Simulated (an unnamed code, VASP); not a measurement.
Zn in VASP and in the unnamed code

The input INCAR:

```
SYSTEM = Zn
ALGO = Fast
EDIFF = 1E-6
EDIFFG = -0.001
ENCUT = 600
GGA = CA
IBRION = 2
ISIF = 3
ISMEAR = -1
LASPH = .True.
LCHARG = .False.
LREAL = .False.
LWAVE = .False.
NELM = 100
NSW = 80
PREC = Accurate
SIGMA = 0.15
```

KPOINTS

```
k-points
0
Gamma
  15 15 8
  0 0 0
```

Contents of POSCAR:

```
Zn
1.0
    2.5489339311      0.0000000000      0.0000000000
   -1.2744669656      2.2074415369      0.0000000000
    0.0000000000      0.0000000000      4.8621587307
Zn
2
Direct
    0.3333333333      0.6666666667      0.2500000000
    0.6666666667      0.3333333333      0.7500000000
```

Input for the unnamed code:

```yaml
crystal:
  lattice:
    - [2.5489339311, 0.0, 0.0]
    - [-1.2744669656, 2.2074415369, 0.0]
    - [0.0, 0.0, 4.8621587307]
  atoms:
    - { symbol: Zn, position: [0.3333333333, 0.6666666667, 0.25] }
    - { symbol: Zn, position: [0.6666666667, 0.3333333333, 0.75] }
basis:
  ecutwfc: 420
kpoints:
  mp_grid: { grid: [15, 15, 8] }
hamiltonian:
  xc: lda
  pseudopotentials: { kind: paw, paw: { folder: soft_1 } }
scf:
  occupations: { method: fermi_dirac, width: 0.15 }
output:
  forces: true
  stress: true
  eigenvalues: true
relax:
  adjacent_minimum: "off"
  f_tol: 0.001
  max_steps: 60
  cell: { stress_tol: 0.01 }
```

Alike in both runs: task relaxation of cell and atoms; functional LDA; k mesh 15 × 15 × 8; occupations fermi-dirac, width 0.15 eV; no spin polarisation.

|  | VASP | unnamed code |
| --- | --- | --- |
| version | VASP 6.6.1 | unnamed code |
| potentials or method | VASP PAW LDA potentials, release 64 (Zn), cutoff 600 eV | scalar-relativistic, plane waves, PAW |
| valence electrons in the cell | 24 | 24 |

The unnamed code gave:

| Item | Value |
| --- | --- |
| gap on the k mesh at the Fermi level, each at its own relaxed structure (eV) | none |
| relaxed volume (Å³/atom) | 13.69 |
| relaxed cell length with the largest relative difference (Å) | 2.550 |

Estimate VASP's values.

gap on the k mesh at the Fermi level, each at its own relaxed structure (eV): none; relaxed volume (Å³/atom): 13.78; relaxed cell length with the largest relative difference (Å): 2.556.

LDA's correlation is that of Perdew and Zunger in VASP and of Perdew and Wang (1992) in the unnamed code. A gap of «none» marks a metal or a gap that the smearing closes.

Cost of the runs:

- unnamed code: 5.2 s of wall time on 4 threads of an Intel Xeon Platinum 8375C (Ice Lake), started by `dft run input.yaml --threads 4 --pin off --max-ram 10240MiB --backend cpu --events-out ev --progress --plain --runs-dir out`.

Each run was timed once on a host shared with other jobs, which can slow it. The unnamed code's time covers its whole relaxation, of 4 steps. The unnamed code was a development build.
